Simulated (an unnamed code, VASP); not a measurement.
Two plane-wave programs on Ca7NiS8

```
CELL_PARAMETERS angstrom
5.68600 0.00000 0.00000
0.00000 11.37200 0.00000
0.00000 0.00000 5.68600
ATOMIC_POSITIONS crystal
Ca 0.00530 0.99874 0.00330
Ca 0.00198 0.50120 0.99133
Ca 0.99328 0.25327 0.50092
Ca 0.00052 0.75025 0.49802
Ca 0.50550 0.00076 0.51005
Ca 0.50743 0.49564 0.49900
Ca 0.51627 0.25106 0.99780
S 0.50124 0.00458 0.99845
S 0.49710 0.50740 0.99322
S 0.50035 0.25063 0.50258
S 0.48945 0.74951 0.50620
S 0.99950 0.99871 0.50545
S 0.98526 0.50261 0.50168
S 0.01316 0.25652 0.99562
S 0.99415 0.75066 0.00699
Ni 0.50776 0.74523 0.00316
```

Change from the starting cell: moments + scaled by 0.65, plain SCF.

Alike in both runs: task single point; functional PBEsol; k mesh 2 × 1 × 2; occupations gaussian, width 0.01 eV; collinear spin; Hubbard terms Ni d U = 6.2 eV.

|  | VASP | unnamed code |
| --- | --- | --- |
| version | VASP 6.6.1 | unnamed code |
| potentials or method | VASP PAW PBE potentials, release 64 (Ca_sv, S, Ni) | PAW, plane waves, scalar-relativistic |
| plane-wave cutoff (eV) | 520 | 420 |
| valence electrons in the cell | 128 | 136 |

```tsv
	VASP	unnamed code	unnamed code less VASP
gap on the k mesh at the Fermi level (eV)	0.92	0.79	-0.129
pressure (GPa)	-2.9	-3.0	-0.13
rms of the force components (eV/Å)	0.211	0.207	-0.0035
net moment per atom (μB)	0.12	0.12	0.000
size of the moment on the site where the two differ most (μB)	1.77	1.75	-0.014
```

VASP's potentials were made for PBE, not for PBEsol. Site moments also hang on the region over which each program counts them. The programs project onto different local orbitals, so the same U acts differently, and such runs can settle in different states. VASP's potentials hold 128 valence electrons a cell and the unnamed code's 136, so a difference there can come from the potentials and not from the codes.

The k mesh is coarse, so the values compare programs but aren't converged.

Cost of the runs:

|  | VASP | unnamed code |
| --- | --- | --- |
| wall time | not given | 13 s |
| run on | 1 core | 4 threads |
| processor | Intel Xeon 6975P-C (Granite Rapids) | AMD EPYC 7R43 (Zen 3) |
| launch command | `mpirun -np 1 vasp_std > vasp.out` | `dft run input.yaml --threads 4 --pin off --max-ram 9216MiB --backend cpu --events-out ev --progress --plain --runs-dir out` |

Each time is that of a single run on a shared host, so it is rough. A run may also have computed things that aren't shown. The unnamed code was a development build.
